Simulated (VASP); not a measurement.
Input of a VASP 6.6.1 run:

Contents of INCAR:

```
SYSTEM = Ta4O
PREC = Accurate
ENCUT = 520
EDIFF = 1E-7
ISMEAR = 0
SIGMA = 0.2
LREAL = .False.
LASPH = .True.
NELM = 60
ALGO = Normal
ISIF = 2
LWAVE = .False.
LCHARG = .False.
GGA = PE
NBANDS = 61
```

Contents of KPOINTS:

```
Automatic mesh
0
Gamma
  6 4 4
  0 0 0
```

File POSCAR:

```
Ta4O
1.0
    0.0000000000      0.0000000000     -3.7840824420
    2.6866391371     -4.6533954871      0.0000000000
   -8.0599174113     -4.6533954870      0.0000000000
Ta O
8 2
Direct
    0.5000000000      0.2500000000      0.7500000000
    0.5000000000      0.7500000000      0.2500000000
    0.5000000000      0.0000000000      0.5000000000
    0.5000000000      0.5000000000      1.0000000000
    0.5000000000      0.7500000000      0.7500000000
    0.5000000000      0.2500000000      0.2500000000
    1.0000000000      0.5000000000      0.5000000000
    0.0000000000      0.0000000000      0.0000000000
    0.5000000000      1.0000000000      1.0000000000
    0.5000000000      0.5000000000      0.5000000000
```

Potentials or basis: VASP PAW PBE potentials, release 64 (Ta_pv, O).

Command:

```bash
$ cat potpaw_PBE.64/Ta_pv/POTCAR potpaw_PBE.64/O/POTCAR > POTCAR
$ mpirun -np 1 vasp_std > vasp.out
```

**Question.** Estimate the pressure.

**Answer.** 0.6 GPa.

**Question.** Estimate the band gap on the k mesh.

**Answer.** Zero (bands 50 and 51 overlap by 0.99 eV).

Stress tensor (GPa, compression positive):
```
 0.40 -0.10  0.00
-0.10  0.51  0.00
 0.00  0.00  0.77
```

Caveat: spin-orbit coupling is left out, which moves the levels of the heavy elements.

Timing: the PBE single point behind this (10 atoms in its input) took 6.9 min of wall time on one MPI rank of Intel Xeon Platinum 8259CL (Skylake/Cascade Lake). The host was shared with other jobs.
